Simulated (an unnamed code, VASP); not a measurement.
## LaB3N4 in VASP and in the unnamed code

Contents of POSCAR:

```
LaB3N4
1.0
    4.5124492546      0.0000000000     -0.0279558266
    0.0000000000      2.6682447274      0.0000000000
   -0.0310698383      0.0000000000      6.4144270876
B La N
3 1 4
Direct
    0.0510894574      0.0000000000      0.7636957699
   -0.1162179358      0.5000000000      0.1669419575
    0.5656316796      0.5000000000      0.8432917972
    0.4623269291      0.0000000000      0.3957827563
    0.7298331354      0.0000000000      0.7620474090
    0.5852960986      0.5000000000      0.0798774893
    0.2224220133      0.5000000000      0.7545900109
   -0.0003813776      0.0000000000      0.2337728098
```

File INCAR.step1:

```
SYSTEM = LaB3N4
ALGO     = Normal         ! electronic algorithm
EDIFF    = 1E-4           ! SCF threshold, eV
ENCUT    = 520            ! plane-wave cutoff, eV
GGA      = PE             ! functional
ISMEAR   = -1             ! smearing method
LASPH    = .True.         ! aspherical terms in the spheres
LCHARG   = .False.        ! write CHGCAR
LREAL    = .False.        ! projectors in reciprocal space
LWAVE    = .True.         ! write WAVECAR
NBANDS   = 30             ! bands
NELM     = 80             ! most SCF steps
PREC     = Accurate       ! precision mode
SIGMA    = 0.02           ! smearing width, eV
```

File INCAR.step2:

```
SYSTEM = LaB3N4
ALGO     = Normal         ! electronic algorithm
EDIFF    = 1E-6           ! SCF threshold, eV
ENCUT    = 520            ! plane-wave cutoff, eV
ISIF     = 2              ! what is computed and relaxed
ISMEAR   = -1             ! smearing method
ISTART   = 1            
LASPH    = .True.         ! aspherical terms in the spheres
LCHARG   = .False.        ! write CHGCAR
LMIXTAU  = .True.       
LREAL    = .False.        ! projectors in reciprocal space
LWAVE    = .False.        ! write WAVECAR
METAGGA  = R2SCAN         ! meta-GGA
NBANDS   = 30             ! bands
NELM     = 80             ! most SCF steps
PREC     = Accurate       ! precision mode
SIGMA    = 0.02           ! smearing width, eV
```

The input KPOINTS:

```
k-points
0
Gamma
  6 10 4
  0 0 0
```

Input for the unnamed code:

```yaml
crystal:
  lattice:
    - [4.5124492546, 0.0, -0.0279558266]
    - [0.0, 2.6682447274, 0.0]
    - [-0.0310698383, 0.0, 6.4144270876]
  atoms:
    - { symbol: B, position: [0.0510894574, 0.0, 0.7636957699] }
    - { symbol: B, position: [-0.1162179358, 0.5, 0.1669419575] }
    - { symbol: B, position: [0.5656316796, 0.5, 0.8432917972] }
    - { symbol: La, position: [0.4623269291, 0.0, 0.3957827563] }
    - { symbol: "N", position: [0.7298331354, 0.0, 0.762047409] }
    - { symbol: "N", position: [0.5852960986, 0.5, 0.0798774893] }
    - { symbol: "N", position: [0.2224220133, 0.5, 0.7545900109] }
    - { symbol: "N", position: [-0.0003813776, 0.0, 0.2337728098] }
kpoints:
  mp_grid: { grid: [6, 10, 4] }
  band_path:
    path:
      - [0.0, 0.0, 0.0]
      - [0.0, 0.5, 0.0]
      - [0.0, 0.5, 0.5]
      - [0.0, 0.0, 0.5]
      - [-0.5, 0.0, 0.5]
      - [-0.5, 0.5, 0.5]
      - [-0.5, 0.5, 0.0]
      - [-0.5, 0.0, 0.0]
      - [-0.5, 0.05, 0.5]
      - [0.1666666667, -0.5, -0.5]
      - [0.0, 0.05, 0.0]
    npoints: 1
hamiltonian:
  xc: r2scan
scf:
  occupations: { method: fermi_dirac, width: 0.02 }
  n_extra_bands: 6
output:
  forces: true
  stress: true
  eigenvalues: true
```

Alike in both runs: task single point; functional r2SCAN; k mesh 6 × 10 × 4; occupations fermi-dirac, width 0.02 eV; no spin polarisation.

|  | VASP | unnamed code |
| --- | --- | --- |
| version | VASP 6.6.1 | unnamed code |
| potentials or method | VASP PAW PBE potentials, release 64 (B, La, N) | plane waves, PAW |
| plane-wave cutoff (eV) | 520 | 500 |
| valence electrons in the cell | 40 | 40 |

The unnamed code gave:

| Item | Value |
| --- | --- |
| pressure (GPa) | -0.1 |
| traceless stress, the component that is largest in VASP (GPa) | -1.99 |
| rms of the force components (eV/Å) | 0.087 |

Q: Which values does VASP return?

A: Pressure (GPa): 0.1; traceless stress, the component that is largest in VASP (GPa): -1.84; rms of the force components (eV/Å): 0.079.

VASP's potentials were made for PBE, not for r2SCAN. Atom by atom the forces differ by 0.023 eV/Å (rms over components).

Spin-orbit coupling is off throughout.

How long it took:

|  | VASP | unnamed code |
| --- | --- | --- |
| wall time | not given | 14 s |
| run on | 1 core | 4 threads |
| processor | Intel Xeon 8259CL | Arm Neoverse V2 |
| launch command | `mpirun -np 1 vasp_std > vasp.out` | `dft run input.yaml --threads 4 --pin off --max-ram 6451MiB --backend cpu --events-out ev --progress --plain --runs-dir out` |

Each time is that of a single run on a shared host, so it is rough. A run may also have computed things that aren't shown. The unnamed code was a development build. These times show the scale of the cost.
